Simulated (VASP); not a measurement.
A run of VASP 6.6.1 is set up as follows.

Contents of INCAR:

```
SYSTEM = Hf3SnS8
  PREC = Accurate
  ENCUT = 520
  EDIFF = 1E-6
  ISMEAR = 0
  SIGMA = 0.1
  LREAL = .False.
  LASPH = .True.
  NELM = 60
  ALGO = Normal
  ISIF = 2
  LWAVE = .False.
  LCHARG = .False.
  GGA = PE
  NBANDS = 58
```

File KPOINTS:

```
regular mesh
0
Gamma
  3 3 3
  0 0 0
```

The input POSCAR:

```
Hf3SnS8
1.0
    3.6807436000      2.1250783000      6.1061726000
   -3.6807436000      2.1250783000      6.1061726000
    0.0000000000     -4.2501566000      6.1061726000
Hf Sn S
3 1 8
Direct
    0.5000000000      0.5000000000      0.0000000000
    0.5000000000      0.0000000000      0.5000000000
    0.0000000000      0.5000000000      0.5000000000
    0.5000000000      0.5000000000      0.5000000000
    0.7490890000      0.7490890000      0.2603820000
    0.7449360000      0.7449360000      0.7449360000
    0.7490890000      0.2603820000      0.7490890000
    0.2603820000      0.7490890000      0.7490890000
    0.2509110000      0.2509110000      0.7396180000
    0.2550640000      0.2550640000      0.2550640000
    0.2509110000      0.7396180000      0.2509110000
    0.7396180000      0.2509110000      0.2509110000
```

Potentials or basis: VASP PAW PBE potentials, release 64 (Hf_pv, Sn_d, S).

Command:

```bash
$ cat potpaw_PBE.64/Hf_pv/POTCAR potpaw_PBE.64/Sn_d/POTCAR potpaw_PBE.64/S/POTCAR > POTCAR
$ mpirun -np 1 vasp_std > vasp.out
```

(1) Predict the band gap on the k mesh.

(2) What does it give for the pressure?

Answers

(1) zero (filled and empty bands touch).

(2) -0.4 GPa.

Caveat: spin-orbit coupling is left out, which moves the levels of the heavy elements.

Time and hardware: the PBE single point behind this (12 atoms in its input) took 3.5 min on one MPI rank of Intel Xeon 8481C. The host was shared, so the time is rough.
